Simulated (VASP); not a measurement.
Wanted: the native input for a VASP 6.6.1 run.

- Task: relaxation of cell and atoms
- Functional: PBE
- Potentials or basis: VASP PAW PBE potentials, release 64 (Na_pv, Rh_pv)
- Cutoff: 600 eV
- k mesh: 8 × 4 × 4
- Occupations: gaussian, width 0.2 eV
- Spin: no spin polarisation
- Dipole correction: no
- Further INCAR settings: ALGO = Fast; EDIFF = 1e-07; IBRION = 2; EDIFFG = -0.025; NSW = 80; ISIF = 3

The structure of NaRh lies in POSCAR:

```
NaRh
1.0
   -1.3821255590     -2.3280396509     -0.0084764818
    4.1940594883     -2.3568765220     -0.0449520203
   -0.0324778747      0.0378992381      5.0555616333
Na Rh
2 2
Direct
    0.7836550753      0.2425503207      0.5231408279
    0.2333377885      0.7710298419      0.4858272293
    0.4447671470      0.5006019260      1.0070115967
    1.0382399893     -0.0141820886     -0.0159796539
```

These files were run (other wordings do the same):

INCAR

```
PREC = Accurate ; ENCUT = 600
EDIFF = 1E-7 ; ISMEAR = 0
SIGMA = 0.2 ; LREAL = F
LASPH = T ; NELM = 60
ALGO = Fast ; ISIF = 3
LWAVE = F ; LCHARG = F
GGA = PE ; IBRION = 2
NSW = 80 ; EDIFFG = -0.025
```

KPOINTS

```
Automatic mesh
0
Gamma
  8 4 4
```

Potentials or basis: VASP PAW PBE potentials, release 64 (Na_pv, Rh_pv).

Command:

```console
$ cat potpaw_PBE.64/Na_pv/POTCAR potpaw_PBE.64/Rh_pv/POTCAR > POTCAR
$ mpirun -np 1 vasp_std > vasp.out
```

Results of the run:

```yaml
Relaxed_volume: 16.79 Å³/atom
Relaxed_cell: a = 2.724 Å, b = 4.938 Å, c = 5.018 Å, α = 90.91°, β = 91.76°, γ = 95.18°
Space_group_after_relaxing_to_0.1_Å: P1 (No. 1)
Energy_gained_by_relaxing: 43.7 meV/atom
Ionic_steps: 20
Pressure_after_relaxing: -0.1 GPa
Largest_force_after_relaxing: 0.024 eV/Å
Band_gap_on_the_k_mesh: zero (bands 22 and 23 overlap by 1.47 eV)
```

Wall time 33 min on 1 thread of Intel(R) Xeon(R) Platinum 8259CL CPU @ 2.50GHz (Skylake/Cascade Lake) (shared host), peak memory 0.28 GiB.
